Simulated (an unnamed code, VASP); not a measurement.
**Ga in VASP and in the unnamed code**

Contents of INCAR:

```
SYSTEM = Ga
PREC     = Accurate       ! precision mode
ENCUT    = 520            ! plane-wave cutoff, eV
EDIFF    = 1E-6           ! SCF threshold, eV
ISMEAR   = 0              ! smearing method
SIGMA    = 0.1            ! smearing width, eV
LREAL    = .False.        ! projectors in reciprocal space
LASPH    = .True.         ! aspherical terms in the spheres
NELM     = 100            ! most SCF steps
ALGO     = Fast           ! electronic algorithm
ISIF     = 2              ! what is computed and relaxed
LWAVE    = .False.        ! write WAVECAR
LCHARG   = .False.        ! write CHGCAR
GGA      = PE             ! functional
NBANDS   = 20             ! bands
```

File KPOINTS:

```
regular mesh
0
Gamma
  6 6 4
  0 0 0
```

The input POSCAR:

```
Ga
1.0
    2.9706308100      0.0000000000      0.0000000000
   -1.4853154000      2.5726417500      0.0000000000
    0.0000000000      0.0000000000      4.8527394800
Ga
2
Direct
    0.6666666700      0.3333333300      0.2598609900
    0.3333333300      0.6666666700      0.7401390100
```

Input for the unnamed code:

```yaml
crystal:
  lattice:
    - [2.97063081, 0.0, 0.0]
    - [-1.4853154, 2.57264175, 0.0]
    - [0.0, 0.0, 4.85273948]
  atoms:
    - { symbol: Ga, position: [0.66666667, 0.33333333, 0.25986099] }
    - { symbol: Ga, position: [0.33333333, 0.66666667, 0.74013901] }
basis:
  ecutwfc: 420
kpoints:
  mp_grid: { grid: [6, 6, 4] }
hamiltonian:
  xc: pbe
scf:
  occupations: { method: gaussian, width: 0.1 }
  lower_state_search: "off"
output:
  forces: true
  stress: true
  eigenvalues: true
```

Alike in both runs: task single point; functional PBE; k mesh 6 × 6 × 4; occupations gaussian, width 0.1 eV; no spin polarisation.

|  | VASP | unnamed code |
| --- | --- | --- |
| version | VASP 6.6.1 | unnamed code |
| potentials or method | VASP PAW PBE potentials, release 64 (Ga_d) | scalar-relativistic, plane waves, PAW |
| plane-wave cutoff (eV) | 520 | 420 |
| valence electrons in the cell | 26 | 26 |

```tsv
	VASP	unnamed code	unnamed code less VASP
gap on the k mesh at the Fermi level (eV)	none	none	-
pressure (GPa)	1.3	1.3	-0.03
traceless stress, the component that is largest in VASP (GPa)	2.19	2.18	-0.008
rms of the force components (eV/Å)	0.200	0.199	-0.0018
```

Atom by atom the forces differ by 0.002 eV/Å (rms over components). A gap of «none» marks a metal or a gap that the smearing closes. The functional is the same, so the differences come from potentials, cutoffs and numerics.

The k mesh is coarse, so the values compare programs but aren't converged.

Time and hardware:

- unnamed code: 0.77 s of wall time on 1 thread of an Arm Neoverse V2, started by `dft run input.yaml --threads 1 --pin off --max-ram 2560MiB --backend cpu --events-out ev --progress --plain --runs-dir out`.

Each run was timed once on a shared host, so it is rough. A run may also have computed things that aren't shown. The unnamed code was a development build. These times show the scale of the cost.
